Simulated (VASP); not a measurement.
Here is a VASP 6.6.1 calculation.

File POSCAR:

```
CdS
1.0
    0.0000000000      2.9392148365      3.0126952074
    2.9392148365      0.0000000000      3.0126952074
    2.9392148365      2.9392148365      0.0000000000
Cd S
1 1
Direct
    0.0000000000      0.0000000000      0.0000000000
    0.2500000000      0.2500000000      0.2500000000
```

INCAR.step1

```
SYSTEM = CdS
PREC = Accurate
ENCUT = 500
EDIFF = 1E-8
ISMEAR = 0
SIGMA = 0.01
LREAL = .FALSE.
LASPH = .TRUE.
NELM = 80
ALGO = Normal
LWAVE = .TRUE.
LCHARG = .FALSE.
GGA = PE
```

INCAR.step2

```
SYSTEM = CdS
PREC = Accurate
ENCUT = 500
EDIFF = 1E-8
ISMEAR = 0
SIGMA = 0.01
LREAL = .FALSE.
LASPH = .TRUE.
NELM = 1
ALGO = Exact
LWAVE = .TRUE.
LCHARG = .FALSE.
GGA = PE
NBANDS = 226
LOPTICS = .TRUE.
ISTART = 1
```

Contents of INCAR.step3:

```
SYSTEM = CdS
PREC = Accurate
ENCUT = 500
EDIFF = 1E-8
ISMEAR = 0
SIGMA = 0.01
LREAL = .FALSE.
LASPH = .TRUE.
ALGO = EVGW0
LWAVE = .FALSE.
LCHARG = .FALSE.
GGA = PE
NELMGW = 1
NBANDS = 226
ENCUTGW = 150.0
NOMEGA = 96
PRECFOCK = Fast
ISTART = 1
NBANDSGW = 17
OMEGAMAX = 20
```

The input KPOINTS:

```
regular mesh
0
G
  4 4 4
  0 0 0
```

Potentials or basis: VASP PAW PBE potentials, release 64 (Cd_GW, S_GW).

The run is started by

```sh
$ cat potpaw_PBE.64/Cd_GW/POTCAR potpaw_PBE.64/S_GW/POTCAR > POTCAR
$ cp INCAR.step1 INCAR
$ mpirun -np 1 vasp_std > vasp.out
$ cp INCAR.step2 INCAR
$ mpirun -np 1 vasp_std > vasp.out
$ cp INCAR.step3 INCAR
$ mpirun -np 1 vasp_std > vasp.out
```

**Question.** What does it give for the quasiparticle gap?

**Answer.** 1.75 eV.

**Question.** Estimate the least direct quasiparticle gap.

**Answer.** 1.75 eV.

**Question.** What does it give for the least direct gap of the starting levels on the mesh?

**Answer.** 1.00 eV.

**Question.** Predict the band gap of the starting levels on the mesh.

**Answer.** 1.00 eV.

Caveat: the k points lie up to 0.46 Å⁻¹ apart; bands, screening cutoff and mesh are small and nothing is extrapolated, so the quasiparticle values aren't converged; the structure was generated, so it needn't be the stable form of CdS.

Time and hardware: the VASP run behind this (2 atoms in its input) took 7.4 min of wall time on one MPI rank of Intel Xeon 6975P-C (Granite Rapids). The host was shared, so the time is rough.
